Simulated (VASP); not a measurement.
# Ba (Fm-3m) in VASP: notebook

Runs on Ba. Level: PBEsol. Tasks: single point, relaxation of cell and atoms.

Program: VASP 6.6.1. These are calculated values, not measurements. Logs are shortened: lines on timing, memory, paths and dates and some standing lists are left out, and cuts for length are marked.

## (1) The cell of the first run

The structure is cubic, space group Fm-3m (No. 225). Conventional cell: a = 6.163 Å, b = 6.163 Å, c = 6.163 Å, α = 90.00°, β = 90.00°, γ = 90.00°. Within 5.7 Å of Ba (site symmetry m-3m) lie 12 Ba at 4.36 Å.

This isn't the form of Ba at room conditions, which is bcc.

## (2) Single point, PBEsol

Input file INCAR:

```
SYSTEM = Ba
PREC     = Accurate       ! precision mode
ENCUT    = 520            ! plane-wave cutoff, eV
EDIFF    = 1E-6           ! SCF threshold, eV
ISMEAR   = 0              ! smearing method
SIGMA    = 0.1            ! smearing width, eV
LREAL    = .FALSE.        ! projectors in reciprocal space
LASPH    = .TRUE.         ! aspherical terms in the spheres
NELM     = 80             ! most SCF steps
ALGO     = Fast           ! electronic algorithm
ISIF     = 2              ! what is computed and relaxed
LWAVE    = .FALSE.        ! write WAVECAR
LCHARG   = .TRUE.         ! write CHGCAR
GGA      = PS             ! functional
LELF     = .TRUE.         ! ELF
LVHAR    = .TRUE.       
NBANDS   = 11             ! bands
```

Input file KPOINTS:

```
Automatic mesh
0
G
  12 12 12
  0 0 0
```

Input file POSCAR:

```
Ba
1.0
    0.0000000000      3.0814481990      3.0814481990
    3.0814481990      0.0000000000      3.0814481990
    3.0814481990      3.0814481990      0.0000000000
Ba
1
Direct
    0.0000000000      0.0000000000      0.0000000000
```

Potentials or basis: VASP PAW PBE potentials, release 64 (Ba_sv).

Launch:

```console
$ cat potpaw_PBE.64/Ba_sv/POTCAR > POTCAR
$ mpirun -np 1 vasp_std > vasp.out
```

OUTCAR:

```text
SYSTEM = Ba
   PREC = Accurate
   ENCUT = 520
   EDIFF = 1E-6
   ISMEAR = 0
   LREAL = .FALSE.
   LASPH = .TRUE.
   NELM = 80
   ISIF = 2
   GGA = PS

 ion  position               nearest neighbor table
   1  0.000  0.000  0.000-

  LATTYP: Found a face centered cubic cell.
 ALAT       =     6.1628963980

  Lattice vectors:

 A1 = (   0.0000000000,   3.0814481990,   3.0814481990)
 A2 = (   3.0814481990,   0.0000000000,   3.0814481990)
 A3 = (   3.0814481990,   3.0814481990,   0.0000000000)

Analysis of symmetry for initial positions (statically):
=====================================================================
 Subroutine PRICEL returns:
 Original cell was already a primitive cell.

 Routine SETGRP: Setting up the symmetry group for a
 face centered cubic supercell.

 Subroutine GETGRP returns: Found 48 space group operations
 (whereof 48 operations were pure point group operations)
 out of a pool of 48 trial point group operations.

The static configuration has the point symmetry O_h .

Analysis of symmetry for dynamics (positions and initial velocities):
=====================================================================
 Subroutine PRICEL returns:
 Original cell was already a primitive cell.

 Routine SETGRP: Setting up the symmetry group for a
 face centered cubic supercell.

 Subroutine GETGRP returns: Found 48 space group operations
 (whereof 48 operations were pure point group operations)
 out of a pool of 48 trial point group operations.

The dynamic configuration has the point symmetry O_h .

 Subroutine INISYM returns: Found 48 space group operations
 (whereof 48 operations are pure point group operations),
 and found     1 'primitive' translations

----------------------------------------------------------------------------------------

                                     Primitive cell

  volume of cell :      58.5187

  direct lattice vectors                    reciprocal lattice vectors
     0.000000000  3.081448199  3.081448199    -0.162261368  0.162261368  0.162261368
     3.081448199  0.000000000  3.081448199     0.162261368 -0.162261368  0.162261368
     3.081448199  3.081448199  0.000000000     0.162261368  0.162261368 -0.162261368

  length of vectors
     4.357825835  4.357825835  4.357825835     0.281044933  0.281044933  0.281044933

  position of ions in fractional coordinates (direct lattice)
     0.000000000  0.000000000  0.000000000

  ion indices of the primitive-cell ions
   primitive index   ion index
                 1           1

----------------------------------------------------------------------------------------

 KPOINTS: Automatic mesh

Automatic generation of k-mesh.
 Grid dimensions read from file:
 generate k-points for:   12   12   12

 Generating k-lattice:

  Cartesian coordinates                     Fractional coordinates (reciprocal lattice)
    -0.013521781  0.013521781  0.013521781     0.083333333  0.000000000  0.000000000
     0.013521781 -0.013521781  0.013521781     0.000000000  0.083333333  0.000000000
     0.013521781  0.013521781 -0.013521781     0.000000000  0.000000000  0.083333333

  Length of vectors
     0.023420411  0.023420411  0.023420411

  Shift w.r.t. Gamma in fractional coordinates (k-lattice)
     0.000000000  0.000000000  0.000000000

 Subroutine IBZKPT returns following result:
 ===========================================

 Found     72 irreducible k-points:

 Following reciprocal coordinates:
            Coordinates               Weight
  0.000000  0.000000  0.000000      1.000000
  0.083333  0.000000  0.000000      8.000000
  0.166667  0.000000  0.000000      8.000000
  0.250000  0.000000  0.000000      8.000000
  0.333333  0.000000  0.000000      8.000000
  0.416667  0.000000  0.000000      8.000000
[... 16 lines left out ...]
  0.500000  0.166667  0.000000     24.000000
 -0.416667  0.166667  0.000000     24.000000
 [... further k-points ...]
   k-points           NKPTS =     72   k-points in BZ     NKDIM =     72   number of bands    NBANDS=     11
   number of dos      NEDOS =    301   number of ions     NIONS =      1
   total plane-waves  NPLWV =  32768
   dimension x,y,z NGX =    32 NGY =   32 NGZ =   32
   dimension x,y,z NGXF=    64 NGYF=   64 NGZF=   64
   ions per type =               1
   NGX,Y,Z   is equivalent  to a cutoff of  12.21, 12.21, 12.21 a.u.
   NGXF,Y,Z  is equivalent  to a cutoff of  24.42, 24.42, 24.42 a.u.
 SYSTEM =  Ba
   PREC   = accura    normal or accurate (medium, high low for compatibility)
   ISTART =      0    job   : 0-new  1-cont  2-samecut
   ICHARG =      2    charge: 1-file 2-atom 10-const
   ISPIN  =      1    spin polarized calculation?
   LNONCOLLINEAR =      F non collinear calculations
   LSORBIT =      F    spin-orbit coupling
   LASPH  =      T    aspherical Exc in radial PAW
   ENCUT  =  520.0 eV  38.22 Ry    6.18 a.u.   8.10  8.10  8.10*2*pi/ulx,y,z
   NELM   =     80;   NELMIN=  2; NELMDL= -5     # of ELM steps
   EDIFF  = 0.1E-05   stopping-criterion for ELM
   LREAL  =      F    real-space projection
   EDIFFG = 0.1E-04   stopping-criterion for IOM
   NSW    =      0    number of steps for IOM
   IBRION =     -1    ionic relax: 0-MD 1-quasi-New 2-CG
   NFREE  =      0    steps in history (QN), initial steepest desc. (CG)
   ISIF   =      2    stress and relaxation
   ISYM   =      2    0-nonsym 1-usesym 2-fastsym
   POTIM  = 0.5000    time-step for ionic-motion
   TEBEG  =    0.0;   TEEND  =   0.0 temperature during run
   PSTRESS=    0.0 pullay stress
   NELECT =      10.0000    total number of electrons
   NUPDOWN=      -1.0000    fix difference up-down
   EMIN   =  10.00;   EMAX   =-10.00  energy-range for DOS
   EFERMI =   0.00;   METHOD = LEGACY
   ISMEAR =     0;   SIGMA  =   0.10  broadening in eV -4-tet -1-fermi 0-gaus
   EFERMI_NEDOS =   21; number of points for ismear=-14 and -15
   IALGO  =     68    algorithm
   IMIX   =      4    mixing-type and parameters
     AMIX     =   0.40;   BMIX     =  1.00
     AMIX_MAG =   1.60;   BMIX_MAG =  1.00
  volume/ion in A,a.u.               =      58.52       394.90
  Fermi-wavevector in a.u.,A,eV,Ry     =   0.908469  1.716757 11.229097  0.825315
  Thomas-Fermi vector in A             =   2.032399
   LORBIT       =      0    0 simple, 1 ext, 2 COOP (PROOUT), +10 PAW based schemes
   GGA     = PS    functional components
   LHFCALC =     F    Hartree Fock is set to
   AEXX    =    0.0000 exact exchange contribution
   IVDW    =     0    specifies the selected vdW correction
   LEPSILON=     F    determine dielectric tensor
   LRPA    =     F    only Hartree local field effects (RPA)
 non-spin polarized calculation
 RMM-DIIS sequential band-by-band and
 Gauss-broadening in eV      SIGMA  =   0.10
  energy-cutoff  :      520.00
  volume of cell :       58.52
 maximum number of plane-waves:      1604
   NGX = 17   NGY = 17   NGZ = 17

 number of electron      10.0000000 magnetization

 Free energy of the ion-electron system (eV)
  ---------------------------------------------------
  ext. energy  EPLUGINS =         0.00000000
  ---------------------------------------------------
  free energy    TOTEN  =        -2.13562937 eV

  energy without entropy =       -2.12733036  energy(sigma->0) =       -2.13147986

 E-fermi :   1.8166     XC(G=0):  -7.7489

 val. band max:        1.8033596541   @ k =  -0.2500   0.3333   0.0833
 cond. band min:       1.8167249632   @ k =   0.4167   0.3333   0.0000
 fundamental gap:      0.0133653090
 Fermi energy:         1.8165905960

 k-point     1 :       0.0000    0.0000    0.0000
  band No.  band energies     occupation
      1     -26.9289      2.00000
      2     -11.8179      2.00000
      3     -11.8179      2.00000
      4     -11.8179      2.00000
      5      -1.0211      2.00000
      6       3.6562      0.00000
      7       3.6562      0.00000
      8       3.6562      0.00000
      9       5.3741      0.00000
     10       5.3741      0.00000
     11       7.9859      0.00000

 k-point     2 :       0.0833    0.0000    0.0000
  band No.  band energies     occupation
      1     -26.9252      2.00000
      2     -11.8609      2.00000
      3     -11.8232      2.00000
      4     -11.8232      2.00000
      5      -0.8858      2.00000
      6       3.4920      0.00000
      7       3.7210      0.00000
      8       3.7210      0.00000
      9       5.2810      0.00000
     10       5.2810      0.00000
     11       8.3114      0.00000

 k-point     3 :       0.1667    0.0000    0.0000
  band No.  band energies     occupation
      1     -26.9150      2.00000
      2     -11.9755      2.00000
      3     -11.8374      2.00000
      4     -11.8374      2.00000
      5      -0.5112      2.00000
      6       3.1463      0.00000
      7       3.8486      0.00000
      8       3.8486      0.00000
      9       5.1508      0.00000
     10       5.1508      0.00000
     11       8.7019      0.00000

 k-point     4 :       0.2500    0.0000    0.0000
  band No.  band energies     occupation
      1     -26.9010      2.00000
      2     -12.1259      2.00000
      3     -11.8567      2.00000
      4     -11.8567      2.00000
      5       0.0037      2.00000
      6       2.8536      0.00000
      7       3.8466      0.00000
      8       3.8466      0.00000
      9       5.3022      0.00000
     10       5.3022      0.00000
     11       8.1980      0.00000
[... 239 lines left out ...]
 k-point    22 :       0.4167    0.1667    0.0000
  band No.  band energies     occupation
      1     -26.8755      2.00000
      2     -12.2892      2.00000
      3     -11.9539      2.00000
      4     -11.9290      2.00000
      5       0.9872      2.00000
      6       2.4296      0.00000
      7       3.1316      0.00000
      8       4.1166      0.00000
      9       5.8763      0.00000
     10       6.6271      0.00000
     11       8.5589      0.00000

 k-point    23 :       0.5000    0.1667    0.0000
  band No.  band energies     occupation
      1     -26.8682      2.00000
      2     -12.3493      2.00000
      3     -11.9854      2.00000
      4     -11.9287      2.00000
      5       1.2196      2.00000
      6       2.4710      0.00000
      7       3.1834      0.00000
      8       3.9739      0.00000
      9       6.5799      0.00000
     10       6.7551      0.00000
     11       8.0237      0.00000

 k-point    24 :      -0.4167    0.1667    0.0000
  band No.  band energies     occupation
      1     -26.8673      2.00000
      2     -12.3543      2.00000
      3     -12.0051      2.00000
      4     -11.9164      2.00000
      5       1.2752      2.00000
      6       2.5259      0.00000
      7       3.1981      0.00000
      8       3.9095      0.00000
      9       6.2872      0.00000
     10       6.9772      0.00000
     11       8.0338      0.00000

 [... further k-points ...]

------------------------ aborting loop because EDIFF is reached ----------------------------------------

  FORCE on cell =-STRESS in cart. coord.  units (eV):
  Direction    XX          YY          ZZ          XY          YZ          ZX
  --------------------------------------------------------------------------------------
  -------------------------------------------------------------------------------------
  Total        0.0220310      0.0220310      0.0220310      0.0000000      0.0000000     -0.0000000
  in kB        0.6031833      0.6031833      0.6031833      0.0000000      0.0000000     -0.0000000
  external PRESSURE =       0.6031833 kB  Pullay stress =       0.0000000 kB

 VOLUME and BASIS-vectors are now :
 -----------------------------------------------------------------------------
  energy-cutoff  :      520.00
  volume of cell :       58.52
      direct lattice vectors                 reciprocal lattice vectors
     0.000000000  3.081448199  3.081448199    -0.162261368  0.162261368  0.162261368
     3.081448199  0.000000000  3.081448199     0.162261368 -0.162261368  0.162261368
     3.081448199  3.081448199  0.000000000     0.162261368  0.162261368 -0.162261368

 POSITION                                       TOTAL-FORCE (eV/Angst)
 -----------------------------------------------------------------------------------
      0.00000      0.00000      0.00000         0.000000     -0.000000     -0.000000
 -----------------------------------------------------------------------------------
    total drift:                                0.000000      0.000000      0.000000

  FREE ENERGIE OF THE ION-ELECTRON SYSTEM (eV)
  ---------------------------------------------------
  free  energy   TOTEN  =        -2.1356293651 eV

  energy  without entropy=       -2.1273303628  energy(sigma->0) =       -2.13147986
```

Run time: 26 s. Hardware: 1 thread of Intel Xeon Platinum 8259CL at 2.50GHz (Skylake/Cascade Lake), shared host; peak memory 0.2 GiB.

What came out:

```yaml
Free_energy: -2.1356 eV
Pressure: 0.1 GPa
Band_gap_on_the_k_mesh: zero (bands 5 and 6 overlap by 0.41 eV)
```

Levels at points of the mesh, in eV from the Fermi level:
| k point | band 3 | band 4 | band 5 | band 6 | band 7 | band 8 |
| --- | --- | --- | --- | --- | --- | --- |
| (0.00, 0.00, 0.00) | -13.63 | -13.63 | -2.84 | 1.84 | 1.84 | 1.84 |
| (0.50, 0.00, 0.00) | -13.71 | -13.71 | -1.01 | 1.29 | 1.68 | 1.68 |
| (0.50, 0.50, 0.00) | -13.84 | -13.84 | -0.91 | -0.26 | 2.37 | 4.91 |

Caveat: the PAW data sets were made with another functional, which shifts forces and pressure a little; spin-orbit coupling is left out, which moves the levels of the heavy elements.

(Continued in part 2 of 2.)
